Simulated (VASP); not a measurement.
A run of VASP 6.6.1 is set up as follows.

File INCAR:

```
SYSTEM = Ba
PREC = Accurate
ENCUT = 520
EDIFF = 1E-6
ISMEAR = -1
SIGMA = 0.1
LREAL = .FALSE.
LASPH = .TRUE.
NELM = 80
ALGO = Normal
ISIF = 2
LWAVE = .FALSE.
LCHARG = .TRUE.
GGA = B5
ALDAX = 1.0
AGGAX = 1.0
AGGAC = 1.0
ALDAC = 0.0
LELF = .TRUE.
LVHAR = .TRUE.
NBANDS = 11
```

KPOINTS

```
regular mesh
0
G
  9 9 9
  0 0 0
```

POSCAR

```
Ba
1.0
   -2.5514374119      2.5514374119      2.5514374119
    2.5514374119     -2.5514374119      2.5514374119
    2.5514374119      2.5514374119     -2.5514374119
Ba
1
Direct
    0.0000000000      0.0000000000      0.0000000000
```

Potentials or basis: VASP PAW PBE potentials, release 64 (Ba_sv).

Run with:

```console
$ cat potpaw_PBE.64/Ba_sv/POTCAR > POTCAR
$ mpirun -np 1 vasp_std > vasp.out
```

**Question.** Predict the pressure.

**Answer.** 0.1 GPa.

**Question.** Estimate the band gap on the k mesh.

**Answer.** Zero (bands 5 and 6 overlap by 0.87 eV).

Caveat: the PAW data sets were made with another functional, which shifts forces and pressure a little; spin-orbit coupling is left out, which moves the levels of the heavy elements.

The BLYP single point behind this took 57 s of wall time on one MPI rank of virtual AMD Turin. The host was shared with other jobs, which can slow a run.
